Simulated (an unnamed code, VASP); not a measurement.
Sb: VASP beside the unnamed code

Contents of POSCAR:

```
Sb
1.0
    3.1836411160      0.0000000000      0.0000000000
    0.0000000000      4.4327850985      0.0000000000
   -0.0396782330      0.0000000000      4.4922631929
Sb
2
Direct
    0.0113890000      0.2500000000      0.2411660000
    0.9886110000      0.7500000000      0.7588340000
```

File INCAR.step1:

```
SYSTEM = Sb
  ALGO = Normal
  EDIFF = 1E-5
  ENCUT = 400
  GGA = PE
  GGA_COMPAT = .FALSE.
  ISIF = 2
  ISMEAR = -1
  LASPH = .TRUE.
  LREAL = .FALSE.
  LWAVE = .TRUE.
  NBANDS = 22
  NELM = 120
  PREC = Accurate
  SIGMA = 0.05
```

INCAR.step2

```
SYSTEM = Sb
  ALGO = Normal
  EDIFF = 1E-6
  ENCUT = 400
  GGA = PE
  GGA_COMPAT = .FALSE.
  HFSCREEN = 0.2079
  ISIF = 2
  ISMEAR = -1
  ISTART = 1
  LASPH = .TRUE.
  LCHARG = .TRUE.
  LELF = .TRUE.
  LHFCALC = .TRUE.
  LREAL = .FALSE.
  LVHAR = .TRUE.
  LWAVE = .FALSE.
  NBANDS = 22
  NELM = 120
  PREC = Accurate
  PRECFOCK = Normal
  SIGMA = 0.05
```

KPOINTS

```
k-points
0
G
  6 4 4
  0 0 0
```

Contents of input:

```
crystal:
  lattice:
    - [3.183641116, 0.0, 0.0]
    - [0.0, 4.4327850985, 0.0]
    - [-0.039678233, 0.0, 4.4922631929]
  atoms:
    - { symbol: Sb, position: [0.011389, 0.25, 0.241166] }
    - { symbol: Sb, position: [0.988611, 0.75, 0.758834] }
hamiltonian:
  xc: hse06
  pseudopotentials: { kind: paw }
kpoints:
  mp_grid: { grid: [6, 4, 4] }
scf:
  occupations: { method: fermi_dirac, width: 0.05 }
output:
  forces: true
  stress: true
  eigenvalues: true
```

Alike in both runs: task single point; functional HSE06; k mesh 6 × 4 × 4; occupations fermi-dirac, width 0.05 eV; no spin polarisation.

|  | VASP | unnamed code |
| --- | --- | --- |
| version | VASP 6.6.1 | unnamed code |
| potentials or method | VASP PAW PBE potentials, release 64 (Sb_d_GW) | unnamed-code PAW |
| plane-wave cutoff (eV) | 400 | 420 |
| valence electrons in the cell | 30 | 30 |

```tsv
	VASP	unnamed code	unnamed code less VASP
gap on the k mesh at the Fermi level (eV)	none	none	-
rms of the force components (eV/Å)	0.070	0.070	+0.0004
```

Atom by atom the forces differ by 0.000 eV/Å (rms over components). A gap of «none» marks a metal or a gap that the smearing closes.

Neither program's run includes spin-orbit coupling.

Cost of the runs:

- unnamed code: 14 s of wall time on 1 NVIDIA H100 GPU, with 2 threads of an AMD EPYC 7R13 (Zen 3).

Each run was timed once on a shared host, so it is rough. A run may also have computed things that aren't shown. The unnamed code was a development build. These times show the scale of the cost.
